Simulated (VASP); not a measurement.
Set up this calculation in VASP 6.6.1, as the native input.

```
Task                   : electric field gradients
Functional             : PBE
Potentials or basis    : VASP PAW PBE potentials, release 64 (O)
Cutoff                 : 520 eV
k mesh                 : 16 × 16 × 16
Occupations            : fermi-dirac, width 0.03 eV
Spin                   : no spin polarisation
Dipole correction      : no
Further INCAR settings : ALGO = Normal; EDIFF = 1e-08; NBANDS = 9
```

The structure of O lies in POSCAR:

```
O
1.0
    0.0000000000      1.5862498817      1.5862498817
    1.5862498817      0.0000000000      1.5862498817
    1.5862498817      1.5862498817      0.0000000000
O
1
Direct
    0.0000000000      0.0000000000      0.0000000000
```

These files were run (other wordings do the same):

INCAR

```
SYSTEM = O
  ALGO = Normal
  EDIFF = 1E-8
  ENCUT = 520
  GGA = PE
  ISIF = 2
  ISMEAR = -1
  LASPH = .True.
  LCHARG = .False.
  LEFG = .True.
  LREAL = .False.
  LWAVE = .False.
  NBANDS = 9
  NELM = 80
  PREC = Accurate
  SIGMA = 0.03
```

KPOINTS

```
k-points
0
Gamma
  16 16 16
  0 0 0
```

Potentials or basis: VASP PAW PBE potentials, release 64 (O).

Command:

```console
$ cat potpaw_PBE.64/O/POTCAR > POTCAR
$ mpirun -np 1 vasp_std > vasp.out
```

Results of the run:

- Pressure: -0.5 GPa
- Band gap on the k mesh: zero (band 3 reaches 3.76 eV, above the bottom of band 4 at 0.41 eV)

Caveat: without QUAD_EFG the Cq values of the log hold for a quadrupole moment of 1 mb, not for the nuclei.

Run time: 5.9 s on 1 thread of AMD EPYC 9R14 (Zen 4) (shared host), peak memory 0.09 GiB.
